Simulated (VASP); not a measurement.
A run of VASP 6.6.1:

The input INCAR:

```
SYSTEM = BH4CF3
PREC = Accurate
ENCUT = 520
EDIFF = 1E-6
ISMEAR = -1
SIGMA = 0.05
LREAL = Auto
LASPH = .True.
NELM = 120
ALGO = Normal
ISIF = 2
LWAVE = .False.
LCHARG = .False.
GGA = PE
NBANDS = 88
GGA_COMPAT = .False.
```

File KPOINTS:

```
Automatic mesh
0
Gamma
  1 1 1
  0 0 0
```

POSCAR

```
BH4CF3
1.0
    8.1432530000      0.0000000000      0.0000000000
    0.0000000000      8.1432530000      0.0000000000
    0.0000000000      0.0000000000      8.1432530000
B F C H
4 12 4 16
Direct
    0.5317162564      0.7562088517      0.4307615151
    0.3769992164      0.1180118068      0.6030268248
    1.0202188241      0.6937522388      0.1938660140
    0.0773646600      0.6754303225      0.7189264536
    0.6791634744      0.7607770506      0.5047859866
    0.5320478192      0.8426607892      0.2898227527
    0.4129308030      0.6600801915      0.4984862929
    0.3998402113      0.2785987369      0.6257695788
    0.5042947824      0.0207288168      0.5593464921
    0.2296011189      0.0542780631      0.6181804741
    0.9572341667      0.8411994568      0.1925029224
    1.1773673248      0.6553400711      0.1848401370
    0.9201728105      0.5676232827      0.1873084380
    0.1602185269      0.5345652407      0.7362291212
    0.0517974819      0.7762745429      0.8517357867
    0.0157922147      0.7120741551      0.5748685445
    0.2082214565      0.2198507157      0.1940624957
    0.6889015974      0.1215116367      0.9652653553
    0.5967025708      0.5667268351      0.8831605748
    0.8604669412      0.3058360093      0.5324530627
    0.2068215245      0.3190248418      0.2845791479
    0.3315628288      0.1982500114      0.1351671132
    0.1214133959      0.2461055797      0.0989899245
    0.1694900060      0.1067632309      0.2577962394
    0.7874862785      0.1904767051      1.0370057273
    0.6590855031      0.0146378849      1.0445334315
    0.7313170793      0.0872378643      0.8486289202
    0.5824944896      0.1983359721      0.9490310568
    0.5455313743      0.5734194922      1.0073001539
    0.6537682177      0.6831422283      0.8465904228
    0.5014457981      0.5267919344      0.7937491320
    0.6821106995      0.4593987194      0.8833447763
    0.7731431161      0.2497404907      0.4491571120
    0.9172747058      0.2226014591      0.6341568904
    0.7914281921      0.4119852349      0.5857118771
    0.9616550045      0.3575843708      0.4693333242
```

Potentials or basis: VASP PAW PBE potentials, release 64 (B, F, C, H).

Run with:

```sh
$ cat potpaw_PBE.64/B/POTCAR potpaw_PBE.64/F/POTCAR potpaw_PBE.64/C/POTCAR potpaw_PBE.64/H/POTCAR > POTCAR
$ mpirun -np 1 vasp_gam > vasp.out
```

Hardware: 1 thread of Intel Xeon 8481C, on a shared host.

Question: Estimate the wall time of this run.

Answer: It took 110 s on 1 thread of Intel Xeon 8481C, with other jobs on the host, peak memory 0.57 GiB. Counts: scf iterations 18, k points 1.
